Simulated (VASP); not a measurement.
A run of VASP 6.6.1 is set up as follows.

File INCAR:

```
SYSTEM = MgIr4C3
  PREC = Accurate
  ENCUT = 600
  EDIFF = 1E-6
  ISMEAR = 0
  SIGMA = 0.2
  LREAL = .False.
  LASPH = .True.
  NELM = 120
  ALGO = Normal
  ISIF = 2
  LWAVE = .False.
  LCHARG = .False.
  GGA = PE
  NBANDS = 35
  GGA_COMPAT = .False.
```

KPOINTS

```
Automatic mesh
0
Gamma
  5 5 2
  0 0 0
```

File POSCAR:

```
MgIr4C3
1.0
    3.0119397485     -0.0000000025      0.0000000000
   -1.5059698721      2.6084163381      0.0000000000
    0.0000000000      0.0000000000     12.5754880626
Mg Ir C
1 4 3
Direct
    0.6666666667      0.3333333333      0.0000000000
    0.0000000000      0.0000000000      0.1845932241
    0.0000000000      0.0000000000      0.6021761225
    0.0000000000      0.0000000000      0.3978238775
    0.0000000000      0.0000000000      0.8154067759
    0.6666666667      0.3333333333      0.5000000000
    0.3333333333      0.6666666667      0.2659022933
    0.3333333333      0.6666666667      0.7340977067
```

Potentials or basis: VASP PAW PBE potentials, release 64 (Mg, Ir, C).

Command:

```console
$ cat potpaw_PBE.64/Mg/POTCAR potpaw_PBE.64/Ir/POTCAR potpaw_PBE.64/C/POTCAR > POTCAR
$ mpirun -np 1 vasp_std > vasp.out
```

Task: What does it give for the band gap on the k mesh?

Result: Zero (bands 25 and 26 overlap by 0.20 eV).

Task: What does it give for the pressure?

Result: 1.2 GPa.

Task: Estimate the largest force.

Result: 0.237 eV/Å.

Stress tensor (GPa, compression positive):
```
1.41 0.00 0.00
0.00 1.41 0.00
0.00 0.00 0.87
```

Caveat: the k points lie up to 0.48 Å⁻¹ apart; spin-orbit coupling is left out, which moves the levels of the heavy elements.

Run time: the PBE single point behind this (8 atoms in its input) took 2.1 min of wall time on one MPI rank of Intel Xeon (Emerald Rapids). The host was shared with other jobs.
